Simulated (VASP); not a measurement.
Wanted: the native input for a VASP 6.6.1 run.

```
Task                   : single point
Functional             : r2SCAN
Potentials or basis    : VASP PAW PBE potentials, release 64 (Al)
Cutoff                 : 520 eV
k mesh                 : 18 × 18 × 18
Occupations            : gaussian, width 0.15 eV
Spin                   : no spin polarisation
Dipole correction      : no
Further INCAR settings : ALGO = Normal; EDIFF = 1e-07; NBANDS = 10
```

Crystal: Al.

```xyz
2
Lattice="0.0000 -3.1887 0.0000 -3.1887 0.0000 0.0000 0.0000 0.0000 -3.1887" Properties=species:S:1:pos:R:3 pbc="T T T"
Al   -1.5944   -1.5944   -1.5944
Al    0.0000    0.0000    0.0000
```

This isn't the form of Al at room conditions, which is fcc.

These files were run (other wordings do the same):

POSCAR

```
Al
1.0
    0.0000000000     -3.1887371512      0.0000000000
   -3.1887371512      0.0000000000      0.0000000000
    0.0000000000      0.0000000000     -3.1887371512
Al
2
Direct
    0.5000000000      0.5000000000      0.5000000000
    0.0000000000      0.0000000000      0.0000000000
```

INCAR.step1

```
SYSTEM = Al
PREC = Accurate
ENCUT = 520
ISMEAR = 0
SIGMA = 0.15
LREAL = .False.
LASPH = .True.
NELM = 80
NBANDS = 10
GGA = PE
ALGO = Normal
EDIFF = 1E-4
LWAVE = .True.
LCHARG = .False.
```

INCAR.step2

```
SYSTEM = Al
PREC = Accurate
ENCUT = 520
EDIFF = 1E-7
ISMEAR = 0
SIGMA = 0.15
LREAL = .False.
LASPH = .True.
NELM = 80
ALGO = Normal
ISIF = 2
LWAVE = .False.
LCHARG = .False.
METAGGA = R2SCAN
LMIXTAU = .True.
NBANDS = 10
ISTART = 1
```

KPOINTS

```
Automatic mesh
0
Gamma
  18 18 18
  0 0 0
```

Potentials or basis: VASP PAW PBE potentials, release 64 (Al).

Command:

```sh
$ cat potpaw_PBE.64/Al/POTCAR > POTCAR
$ cp INCAR.step1 INCAR
$ mpirun -np 1 vasp_std > vasp.out
$ cp INCAR.step2 INCAR
$ mpirun -np 1 vasp_std > vasp.out
```

Results of the run:

| Property | Result |
| --- | --- |
| Pressure | -0.4 GPa |
| Band gap on the k mesh | zero (bands 3 and 4 overlap by 9.45 eV) |

Caveat: the PAW data sets were made with another functional, which shifts forces and pressure a little.

It took 2.5 min on 1 thread of Oxide Virtual Turin-like Processor, on a shared host, peak memory 0.15 GiB.
